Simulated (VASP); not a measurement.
Set up this calculation in VASP 6.6.1, as the native input.

```
Task                   : single point
Functional             : r2SCAN
Potentials or basis    : VASP PAW PBE potentials, release 64 (Si, C)
Cutoff                 : 660 eV
k mesh                 : 6 × 6 × 2
Occupations            : gaussian, width 0.1 eV
Spin                   : no spin polarisation
Dipole correction      : no
Further INCAR settings : ALGO = Normal; EDIFF = 1e-06; NBANDS = 36
```

Crystal: SiC.

```
CELL_PARAMETERS angstrom
3.07662 0.00000 0.00000
-1.53831 2.66443 0.00000
0.00000 0.00000 15.09808
ATOMIC_POSITIONS crystal
Si 0.33333 0.66667 0.83299
Si 0.66667 0.33333 0.33299
Si 0.66667 0.33333 0.66650
Si 0.33333 0.66667 0.16650
Si 0.00000 0.00000 0.49973
Si 0.00000 0.00000 0.99973
C 0.00000 0.00000 0.87437
C 0.00000 0.00000 0.37437
C 0.33333 0.66667 0.70800
C 0.66667 0.33333 0.20800
C 0.66667 0.33333 0.54152
C 0.33333 0.66667 0.04152
```

One way to write it, as run:

POSCAR

```
SiC
1.0
    3.0766210102      0.0000000000      0.0000000000
   -1.5383105051      2.6644319527      0.0000000000
    0.0000000000      0.0000000000     15.0980843200
Si C
6 6
Direct
    0.3333333300      0.6666666700      0.8329861500
    0.6666666700      0.3333333300      0.3329861500
    0.6666666700      0.3333333300      0.6665006000
    0.3333333300      0.6666666700      0.1665006000
    0.0000000000      0.0000000000      0.4997294200
    0.0000000000      0.0000000000      0.9997294200
    0.0000000000      0.0000000000      0.8743664100
    0.0000000000      0.0000000000      0.3743664100
    0.3333333300      0.6666666700      0.7079967800
    0.6666666700      0.3333333300      0.2079967800
    0.6666666700      0.3333333300      0.5415216400
    0.3333333300      0.6666666700      0.0415216400
```

INCAR.step1

```
SYSTEM = SiC
  ALGO = Normal
  EDIFF = 1E-5
  ENCUT = 660
  GGA = PE
  GGA_COMPAT = .FALSE.
  ISMEAR = 0
  LASPH = .TRUE.
  LCHARG = .FALSE.
  LREAL = .FALSE.
  LWAVE = .TRUE.
  NBANDS = 36
  NELM = 120
  PREC = Accurate
  SIGMA = 0.1
```

INCAR.step2

```
SYSTEM = SiC
  ALGO = Normal
  EDIFF = 1E-6
  ENCUT = 660
  GGA_COMPAT = .FALSE.
  ISIF = 2
  ISMEAR = 0
  ISTART = 1
  LASPH = .TRUE.
  LCHARG = .FALSE.
  LMIXTAU = .TRUE.
  LREAL = .FALSE.
  LWAVE = .FALSE.
  METAGGA = R2SCAN
  NBANDS = 36
  NELM = 120
  PREC = Accurate
  SIGMA = 0.1
```

KPOINTS

```
k-points
0
G
  6 6 2
  0 0 0
```

Potentials or basis: VASP PAW PBE potentials, release 64 (Si, C).

Run with:

```bash
$ cat potpaw_PBE.64/Si/POTCAR potpaw_PBE.64/C/POTCAR > POTCAR
$ cp INCAR.step1 INCAR
$ mpirun -np 1 vasp_std > vasp.out
$ cp INCAR.step2 INCAR
$ mpirun -np 1 vasp_std > vasp.out
```

Results of the run:

- Pressure: 0.0 GPa
- Largest force: 0.005 eV/Å
- Band gap on the k mesh: 2.40 eV (least direct gap 3.56 eV)

Caveat: the PAW data sets were made with another functional, which shifts forces and pressure a little.

Run time: 7.9 min on 1 thread of Oxide Virtual Turin-like Processor, with other jobs on the host, peak memory 0.33 GiB.
